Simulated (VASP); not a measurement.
# HfSiO4 (I-4m2) in VASP: single point with PBE

Aim: the single point of HfSiO4 with PBE.

Everything below comes from runs of VASP 6.6.1. Logs are shortened: lines on timing, memory, paths and dates and some standing lists are left out, and cuts for length are marked.

**1. The cell of the first run**

The structure is tetragonal, space group I-4m2 (No. 119). The conventional cell has a = 3.753 Å, b = 3.753 Å, c = 9.860 Å, α = 90.00°, β = 90.00°, γ = 90.00°. Within 2.7 Å of Hf (site symmetry -4m2) lie 6 O at 2.01 to 2.17 Å. Within 2.3 Å of Si (site symmetry -4m2) lie 6 O at 1.75 to 1.90 Å. O (site symmetry 2mm) has 2 Si at 1.90 Å and 1 Hf at 2.17 Å and 2 O at 2.38 Å within 2.5 Å. Within 2.4 Å of O (site symmetry 2mm) lie 1 Si at 1.75 Å and 2 Hf at 2.01 Å and 2 O at 2.38 Å.

The cell was generated, and may not be a known phase.

**2. Single point, PBE**

Input file INCAR:

```
SYSTEM = HfSiO4
ALGO = Normal
EDIFF = 1E-6
ENCUT = 600
GGA = PE
GGA_COMPAT = .FALSE.
ISIF = 2
ISMEAR = 0
LASPH = .TRUE.
LCHARG = .FALSE.
LREAL = .FALSE.
LWAVE = .FALSE.
NBANDS = 28
NELM = 120
PREC = Accurate
SIGMA = 0.15
```

Input file KPOINTS:

```
k-points
0
G
  4 4 4
  0 0 0
```

Input file POSCAR:

```
HfSiO4
1.0
   -1.8762520461      1.8762520461      4.9301367971
    1.8762520461     -1.8762520461      4.9301367971
    1.8762520461      1.8762520461     -4.9301367971
Hf Si O
1 1 4
Direct
    0.2500000000      0.7500000000      0.5000000000
    0.5000000000      0.5000000000      0.0000000000
    0.0296304739      0.5296304739      0.5000000000
    0.6778195964      0.6778195964      0.0000000000
    0.4703695261      0.9703695261      0.5000000000
    0.3221804036      0.3221804036      0.0000000000
```

Potentials or basis: VASP PAW PBE potentials, release 64 (Hf_pv, Si, O).

The run is started by

```sh
cat potpaw_PBE.64/Hf_pv/POTCAR potpaw_PBE.64/Si/POTCAR potpaw_PBE.64/O/POTCAR > POTCAR
mpirun -np 1 vasp_std > vasp.out
```

OUTCAR:

```text
SYSTEM = HfSiO4
   EDIFF = 1E-6
   ENCUT = 600
   GGA = PE
   ISIF = 2
   ISMEAR = 0
   LASPH = .TRUE.
   LREAL = .FALSE.
   NELM = 120
   PREC = Accurate

 ion  position               nearest neighbor table
   1  0.250  0.750  0.500-   6 2.01   4 2.01   6 2.01   4 2.01   3 2.17   5 2.17   2 3.10   2 3.10
                             2 3.10   2 3.10
   2  0.500  0.500  0.000-   4 1.75   6 1.75   5 1.90   3 1.90   3 1.90   5 1.90   1 3.10   1 3.10
                             1 3.10   1 3.10
   3  0.030  0.530  0.500-   2 1.90   2 1.90   1 2.17
   4  0.678  0.678  0.000-   2 1.75   1 2.01   1 2.01
   5  0.470  0.970  0.500-   2 1.90   2 1.90   1 2.17
   6  0.322  0.322  0.000-   2 1.75   1 2.01   1 2.01

  LATTYP: Found a body centered tetragonal cell.
 ALAT       =     3.7525040922
 C/A-ratio  =     2.6276516566

  Lattice vectors:

 A1 = (  -1.8762520461,   1.8762520461,   4.9301367971)
 A2 = (   1.8762520461,  -1.8762520461,   4.9301367971)
 A3 = (   1.8762520461,   1.8762520461,  -4.9301367971)

Analysis of symmetry for initial positions (statically):
=====================================================================
 Subroutine PRICEL returns:
 Original cell was already a primitive cell.

 Routine SETGRP: Setting up the symmetry group for a
 body centered tetragonal supercell.

 Subroutine GETGRP returns: Found  8 space group operations
 (whereof  8 operations were pure point group operations)
 out of a pool of 16 trial point group operations.

The static configuration has the point symmetry D_2d.

Analysis of symmetry for dynamics (positions and initial velocities):
=====================================================================
 Subroutine PRICEL returns:
 Original cell was already a primitive cell.

 Routine SETGRP: Setting up the symmetry group for a
 body centered tetragonal supercell.

 Subroutine GETGRP returns: Found  8 space group operations
 (whereof  8 operations were pure point group operations)
 out of a pool of 16 trial point group operations.

The dynamic configuration has the point symmetry D_2d.

 Subroutine INISYM returns: Found  8 space group operations
 (whereof  8 operations are pure point group operations),
 and found     1 'primitive' translations

----------------------------------------------------------------------------------------

                                     Primitive cell

  volume of cell :      69.4227

  direct lattice vectors                    reciprocal lattice vectors
    -1.876252046  1.876252046  4.930136797     0.000000000  0.266488717  0.101417064
     1.876252046 -1.876252046  4.930136797     0.266488717  0.000000000  0.101417064
     1.876252046  1.876252046 -4.930136797     0.266488717  0.266488717  0.000000000

  length of vectors
     5.598829549  5.598829549  5.598829549     0.285134454  0.285134454  0.376871957

  position of ions in fractional coordinates (direct lattice)
     0.250000000  0.750000000  0.500000000
     0.500000000  0.500000000  0.000000000
     0.029630474  0.529630474  0.500000000
     0.677819596  0.677819596  0.000000000
     0.470369526  0.970369526  0.500000000
     0.322180404  0.322180404  0.000000000

  ion indices of the primitive-cell ions
   primitive index   ion index
                 1           1
                 2           2
                 3           3
                 4           4
                 5           5
                 6           6

----------------------------------------------------------------------------------------

 KPOINTS: k-points

Automatic generation of k-mesh.
 Grid dimensions read from file:
 generate k-points for:    4    4    4

 Generating k-lattice:

  Cartesian coordinates                     Fractional coordinates (reciprocal lattice)
     0.000000000  0.066622179  0.025354266     0.250000000  0.000000000  0.000000000
     0.066622179  0.000000000  0.025354266     0.000000000  0.250000000  0.000000000
     0.066622179  0.066622179  0.000000000     0.000000000  0.000000000  0.250000000

  Length of vectors
     0.071283614  0.071283614  0.094217989

  Shift w.r.t. Gamma in fractional coordinates (k-lattice)
     0.000000000  0.000000000  0.000000000

 Subroutine IBZKPT returns following result:
 ===========================================

 Found     13 irreducible k-points:

 Following reciprocal coordinates:
            Coordinates               Weight
  0.000000  0.000000  0.000000      1.000000
  0.250000  0.000000  0.000000      8.000000
  0.500000  0.000000  0.000000      4.000000
  0.250000  0.250000  0.000000      8.000000
  0.500000  0.250000  0.000000     16.000000
 -0.250000  0.250000  0.000000      4.000000
  0.500000  0.500000  0.000000      2.000000
  0.250000  0.250000  0.250000      2.000000
 -0.250000  0.250000  0.250000      4.000000
  0.500000  0.500000  0.250000      4.000000
 -0.250000  0.500000  0.250000      8.000000
 -0.250000 -0.250000  0.250000      2.000000
  0.500000  0.500000  0.500000      1.000000
   k-points           NKPTS =     13   k-points in BZ     NKDIM =     13   number of bands    NBANDS=     28
   number of dos      NEDOS =    301   number of ions     NIONS =      6
   total plane-waves  NPLWV = 110592
   dimension x,y,z NGX =    48 NGY =   48 NGZ =   48
   dimension x,y,z NGXF=    96 NGYF=   96 NGZF=   96
   ions per type =               1   1   4
   NGX,Y,Z   is equivalent  to a cutoff of  14.25, 14.25, 14.25 a.u.
   NGXF,Y,Z  is equivalent  to a cutoff of  28.51, 28.51, 28.51 a.u.
 SYSTEM =  HfSiO4
   PREC   = accura    normal or accurate (medium, high low for compatibility)
   ISTART =      0    job   : 0-new  1-cont  2-samecut
   ICHARG =      2    charge: 1-file 2-atom 10-const
   ISPIN  =      1    spin polarized calculation?
   LNONCOLLINEAR =      F non collinear calculations
   LSORBIT =      F    spin-orbit coupling
   LASPH  =      T    aspherical Exc in radial PAW
   ENCUT  =  600.0 eV  44.10 Ry    6.64 a.u.  11.18 11.18 11.18*2*pi/ulx,y,z
   NELM   =    120;   NELMIN=  2; NELMDL= -5     # of ELM steps
   EDIFF  = 0.1E-05   stopping-criterion for ELM
   LREAL  =      F    real-space projection
[... 7 lines left out ...]
   TEBEG  =    0.0;   TEEND  =   0.0 temperature during run
   PSTRESS=    0.0 pullay stress
   NELECT =      38.0000    total number of electrons
   NUPDOWN=      -1.0000    fix difference up-down
   EMIN   =  10.00;   EMAX   =-10.00  energy-range for DOS
   EFERMI =   0.00;   METHOD = LEGACY
   ISMEAR =     0;   SIGMA  =   0.15  broadening in eV -4-tet -1-fermi 0-gaus
   EFERMI_NEDOS =   21; number of points for ismear=-14 and -15
   IALGO  =     38    algorithm
   IMIX   =      4    mixing-type and parameters
     AMIX     =   0.40;   BMIX     =  1.00
     AMIX_MAG =   1.60;   BMIX_MAG =  1.00
  volume/ion in A,a.u.               =      11.57        78.08
  Fermi-wavevector in a.u.,A,eV,Ry     =   1.339170  2.530664 24.400352  1.793375
  Thomas-Fermi vector in A             =   2.467583
   LORBIT       =      0    0 simple, 1 ext, 2 COOP (PROOUT), +10 PAW based schemes
   GGA     = PE    functional components
   LHFCALC =     F    Hartree Fock is set to
   AEXX    =    0.0000 exact exchange contribution
   IVDW    =     0    specifies the selected vdW correction
   LEPSILON=     F    determine dielectric tensor
   LRPA    =     F    only Hartree local field effects (RPA)
 non-spin polarized calculation
 Gauss-broadening in eV      SIGMA  =   0.15
  energy-cutoff  :      600.00
  volume of cell :       69.42
 maximum number of plane-waves:      2344
 NGX is ok and might be reduce to    48
   NGX = 23   NGY = 23   NGZ = 23

 number of electron      37.9999998 magnetization

 Free energy of the ion-electron system (eV)
  ---------------------------------------------------
  ext. energy  EPLUGINS =         0.00000000
  ---------------------------------------------------
  free energy    TOTEN  =       -52.69273830 eV

  energy without entropy =      -52.69273830  energy(sigma->0) =      -52.69273830

 E-fermi :   4.2982     XC(G=0): -10.5664

 val. band max:        3.5206513493   @ k =   0.5000   0.5000   0.0000
 cond. band min:       7.4975124504   @ k =   0.2500   0.2500   0.2500
 fundamental gap:      3.9768611011
 Fermi energy:         4.2981849999

 k-point     1 :       0.0000    0.0000    0.0000
  band No.  band energies     occupation
      1     -26.3448      2.00000
      2     -26.3448      2.00000
      3     -26.2777      2.00000
      4     -16.3868      2.00000
      5     -15.1518      2.00000
      6     -13.6915      2.00000
[... 20 lines left out ...]
     27      15.1898      0.00000
     28      15.9885      0.00000

 k-point     2 :       0.2500    0.0000    0.0000
  band No.  band energies     occupation
      1     -26.4957      2.00000
      2     -26.3402      2.00000
      3     -26.2573      2.00000
      4     -16.0425      2.00000
      5     -15.0111      2.00000
      6     -13.5715      2.00000
[... 20 lines left out ...]
     27      14.8712      0.00000
     28      15.2352      0.00000

 k-point     3 :       0.5000    0.0000    0.0000
  band No.  band energies     occupation
      1     -26.6289      2.00000
      2     -26.3355      2.00000
      3     -26.2483      2.00000
      4     -15.7142      2.00000
      5     -14.7426      2.00000
      6     -13.5193      2.00000
[... 20 lines left out ...]
     27      13.9421      0.00000
     28      14.1660      0.00000

 k-point     4 :       0.2500    0.2500    0.0000
  band No.  band energies     occupation
      1     -26.4946      2.00000
      2     -26.4862      2.00000
      3     -26.2370      2.00000
      4     -15.5941      2.00000
      5     -14.9459      2.00000
      6     -13.4770      2.00000
[... 20 lines left out ...]
     27      14.4333      0.00000
     28      14.7507      0.00000

 k-point     5 :       0.5000    0.2500    0.0000
  band No.  band energies     occupation
      1     -26.6231      2.00000
      2     -26.4850      2.00000
      3     -26.2252      2.00000
      4     -15.2970      2.00000
      5     -14.6643      2.00000
      6     -13.5239      2.00000
[... 20 lines left out ...]
     27      13.8034      0.00000
     28      14.1815      0.00000

 k-point     6 :      -0.2500    0.2500    0.0000
  band No.  band energies     occupation
      1     -26.4935      2.00000
      2     -26.4867      2.00000
      3     -26.2345      2.00000
      4     -15.7288      2.00000
      5     -14.8517      2.00000
      6     -13.5213      2.00000
[... 20 lines left out ...]
     27      14.1345      0.00000
     28      15.0273      0.00000

 k-point     7 :       0.5000    0.5000    0.0000
  band No.  band energies     occupation
      1     -26.6184      2.00000
      2     -26.6164      2.00000
      3     -26.2131      2.00000
      4     -14.8191      2.00000
      5     -14.5408      2.00000
      6     -13.6260      2.00000
[... 20 lines left out ...]
     27      13.9770      0.00000
     28      14.4071      0.00000

 k-point     8 :       0.2500    0.2500    0.2500
  band No.  band energies     occupation
      1     -26.6183      2.00000
      2     -26.6165      2.00000
      3     -26.2131      2.00000
      4     -14.8191      2.00000
      5     -14.5409      2.00000
      6     -13.6250      2.00000
[... 20 lines left out ...]
     27      13.9221      0.00000
     28      14.5224      0.00000

 k-point     9 :      -0.2500    0.2500    0.2500
  band No.  band energies     occupation
      1     -26.6289      2.00000
      2     -26.3355      2.00000
      3     -26.2483      2.00000
      4     -15.7139      2.00000
      5     -14.7429      2.00000
      6     -13.5198      2.00000
[... 20 lines left out ...]
     27      14.1646      0.00000
     28      14.2621      0.00000

 k-point    10 :       0.5000    0.5000    0.2500
  band No.  band energies     occupation
      1     -26.4956      2.00000
      2     -26.4857      2.00000
      3     -26.2395      2.00000
      4     -15.3732      2.00000
      5     -15.1248      2.00000
      6     -13.3920      2.00000
[... 20 lines left out ...]
     27      14.5095      0.00000
     28      14.7624      0.00000

 k-point    11 :      -0.2500    0.5000    0.2500
  band No.  band energies     occupation
      1     -26.4963      2.00000
      2     -26.3403      2.00000
      3     -26.2627      2.00000
      4     -15.7863      2.00000
      5     -15.2102      2.00000
      6     -13.5045      2.00000
[... 20 lines left out ...]
     27      15.0135      0.00000
     28      15.1020      0.00000

 k-point    12 :      -0.2500   -0.2500    0.2500
  band No.  band energies     occupation
      1     -26.3449      2.00000
      2     -26.3449      2.00000
      3     -26.2836      2.00000
      4     -16.1924      2.00000
      5     -15.3080      2.00000
      6     -13.6540      2.00000
[... 20 lines left out ...]
     27      14.8837      0.00000
     28      16.0084      0.00000

 k-point    13 :       0.5000    0.5000    0.5000
  band No.  band energies     occupation
      1     -26.3451      2.00000
      2     -26.3451      2.00000
      3     -26.2896      2.00000
      4     -15.8120      2.00000
      5     -15.6489      2.00000
      6     -13.6077      2.00000
[... 20 lines left out ...]
     27      14.3024      0.00000
     28      16.1010      0.00000

------------------------ aborting loop because EDIFF is reached ----------------------------------------

  FORCE on cell =-STRESS in cart. coord.  units (eV):
  Direction    XX          YY          ZZ          XY          YZ          ZX
  --------------------------------------------------------------------------------------
  -------------------------------------------------------------------------------------
  Total       -0.6564587     -0.6564587     -0.7379637      0.0000000      0.0000000      0.0000000
  in kB      -15.1501417    -15.1501417    -17.0311603      0.0000000      0.0000000      0.0000000
  external PRESSURE =     -15.7771479 kB  Pullay stress =       0.0000000 kB

 VOLUME and BASIS-vectors are now :
 -----------------------------------------------------------------------------
  energy-cutoff  :      600.00
  volume of cell :       69.42
      direct lattice vectors                 reciprocal lattice vectors
    -1.876252046  1.876252046  4.930136797     0.000000000  0.266488717  0.101417064
     1.876252046 -1.876252046  4.930136797     0.266488717  0.000000000  0.101417064
     1.876252046  1.876252046 -4.930136797     0.266488717  0.266488717  0.000000000

 POSITION                                       TOTAL-FORCE (eV/Angst)
 -----------------------------------------------------------------------------------
      1.87625      0.00000      2.46507        -0.000000      0.000000      0.000000
      0.00000      0.00000      4.93014        -0.000000      0.000000     -0.000000
      1.87625      0.00000      0.29216         0.000000      0.000000      0.117616
      0.00000      0.00000      6.68349         0.000000     -0.000000      0.138992
      1.87625      0.00000      4.63797        -0.000000     -0.000000     -0.117616
      0.00000      0.00000      3.17679         0.000000     -0.000000     -0.138992
 -----------------------------------------------------------------------------------
    total drift:                                0.000000     -0.000000      0.000000

  FREE ENERGIE OF THE ION-ELECTRON SYSTEM (eV)
  ---------------------------------------------------
  free  energy   TOTEN  =       -52.6927382981 eV

  energy  without entropy=      -52.6927382981  energy(sigma->0) =      -52.69273830
```

Run time: 67 s. Hardware: 1 thread of Intel Xeon (Emerald Rapids), shared host; peak memory 0.33 GiB.

Results:

```
Free energy            : -52.6927 eV
Pressure               : -1.6 GPa
Largest force          : 0.139 eV/Å
Band gap on the k mesh : 3.98 eV (least direct gap 3.98 eV)
```

Forces on the atoms (eV/Å):
```
Hf   0.000  0.000  0.000
Si   0.000  0.000  0.000
O    0.000  0.000  0.118
O    0.000  0.000  0.139
O    0.000  0.000 -0.118
O    0.000  0.000 -0.139
```

Levels at points of the mesh, in eV from the valence-band top:
```
           k point  band 17  band 18  band 19  band 20  band 21  band 22
(0.00, 0.00, 0.00)    -1.25    -0.51    -0.51     3.99     4.18     6.84
(0.50, 0.00, 0.00)    -1.40    -1.31    -1.00     4.42     5.19     6.72
(0.50, 0.50, 0.00)    -1.93    -1.03     0.00     4.20     4.22     6.42
(0.50, 0.50, 0.50)    -1.58    -0.37    -0.37     4.04     4.74     6.03
```

Caveat: the k points lie up to 0.45 Å⁻¹ apart; spin-orbit coupling is left out, which moves the levels of the heavy elements. A k mesh can miss the band edges.
